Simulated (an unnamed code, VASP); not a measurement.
# One calculation of Ga3S2, two programs

INCAR

```
PREC = Accurate ; ENCUT = 600
EDIFF = 1E-6 ; ISMEAR = 0
SIGMA = 0.1 ; LREAL = F
LASPH = T ; NELM = 60
ALGO = Normal ; ISIF = 3
LWAVE = F ; LCHARG = F
GGA = PE ; IBRION = 2
NSW = 100 ; EDIFFG = -0.01
```

Contents of KPOINTS:

```
regular mesh
0
Gamma
  12 12 8
```

The input POSCAR:

```
Ga3S2
1.0
    4.8497389634      0.0000000000      0.0000000000
   -2.4248694817      4.1999971440      0.0000000000
    0.0000000000      0.0000000000      4.9754411847
Ga S
3 2
Direct
    0.3333333333      0.6666666667      0.5000000000
    0.6666666667      0.3333333333      0.5000000000
    0.0000000000      0.0000000000      0.5000000000
    0.3333333333      0.6666666667      0.0000000000
    0.6666666667      0.3333333333      0.0000000000
```

Input for the unnamed code:

```yaml
crystal:
  lattice:
    - [4.8497389634, 0.0, 0.0]
    - [-2.4248694817, 4.199997144, 0.0]
    - [0.0, 0.0, 4.9754411847]
  atoms:
    - { symbol: Ga, position: [0.3333333333, 0.6666666667, 0.5] }
    - { symbol: Ga, position: [0.6666666667, 0.3333333333, 0.5] }
    - { symbol: Ga, position: [0.0, 0.0, 0.5] }
    - { symbol: S, position: [0.3333333333, 0.6666666667, 0.0] }
    - { symbol: S, position: [0.6666666667, 0.3333333333, 0.0] }
basis:
  ecutwfc: 420
kpoints:
  mp_grid: { grid: [12, 12, 8] }
hamiltonian:
  xc: pbe
scf:
  occupations: { method: gaussian, width: 0.1 }
output:
  forces: true
  stress: true
  eigenvalues: true
relax:
  adjacent_minimum: "off"
  f_tol: 0.01
  max_steps: 80
  cell: { stress_tol: 0.05 }
```

Alike in both runs: task relaxation of cell and atoms; functional PBE; k mesh 12 × 12 × 8; occupations gaussian, width 0.1 eV; no spin polarisation.

|  | VASP | unnamed code |
| --- | --- | --- |
| version | VASP 6.6.1 | unnamed code |
| potentials or method | VASP PAW PBE potentials, release 64 (Ga_d, S) | scalar-relativistic, plane waves, PAW |
| plane-wave cutoff (eV) | 600 | 420 |
| valence electrons in the cell | 51 | 51 |

|  | VASP | unnamed code | unnamed code less VASP |
| --- | --- | --- | --- |
| gap on the k mesh at the Fermi level, each at its own relaxed structure (eV) | none | none | - |
| relaxed volume (Å³/atom) | 20.29 | 20.28 | -0.010 |
| relaxed length of the cell vector where the two differ most in proportion (Å) | 4.839 | 4.838 | -0.0009 |

A gap of «none» marks a metal or a gap that the smearing closes.

Time and hardware:

|  | unnamed code | VASP |
| --- | --- | --- |
| wall time | 148 s | not given |
| run on | 1 thread | 1 core |
| processor | AMD EPYC (Zen 3) | Intel Xeon Platinum 8488C (Sapphire Rapids) |
| launch command | `dft run input.yaml --threads 1 --pin off --max-ram 2560MiB --backend cpu --events-out ev --progress --plain --runs-dir out` | `mpirun -np 1 vasp_std > vasp.out` |

Each run was timed once on a shared host, so it is rough. The unnamed code's time covers its whole relaxation, of 4 steps. The unnamed code was a development build.
